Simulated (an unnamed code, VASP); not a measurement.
AlN in VASP and in the unnamed code

```
Al N
1.0
     3.27571    0.00000    0.00000
    -1.63786    2.83685    0.00000
     0.00000    0.00000    4.10049
Al N
2 2
Direct
  0.33333 0.66667 0.00000
  0.66667 0.33333 0.50000
  0.33333 0.66667 0.50000
  0.66667 0.33333 0.00000
```

Alike in both runs: task relaxation of cell and atoms; functional LDA; k mesh 9 × 9 × 6; occupations gaussian, width 0.02 eV; no spin polarisation.

|  | VASP | unnamed code |
| --- | --- | --- |
| version | VASP 6.6.1 | unnamed code |
| potentials or method | VASP PAW LDA potentials, release 64 (Al, N), cutoff 600 eV | scalar-relativistic, plane waves, PAW |
| valence electrons in the cell | 16 | 16 |

```tsv
	VASP	unnamed code	unnamed code less VASP
gap on the k mesh at the Fermi level, each at its own relaxed structure (eV)	3.61	3.62	+0.007
relaxed volume (Å³/atom)	9.55	9.53	-0.023
relaxed cell length with the largest relative difference (Å)	3.279	3.276	-0.0032
```

LDA's correlation is that of Perdew and Zunger in VASP and of Perdew and Wang (1992) in the unnamed code.

Time and hardware:

- unnamed code: 0.47 s of wall time on 4 threads of an AMD EPYC 9R45 (Zen 5), started by `dft run input.yaml --threads 4 --pin off --max-ram 10240MiB --backend cpu --events-out ev --progress --plain --runs-dir out`.

Each run was timed once on a shared host, so it is rough. The unnamed code's time covers its whole relaxation, of 2 steps. The unnamed code was a development build. These times show the scale of the cost.
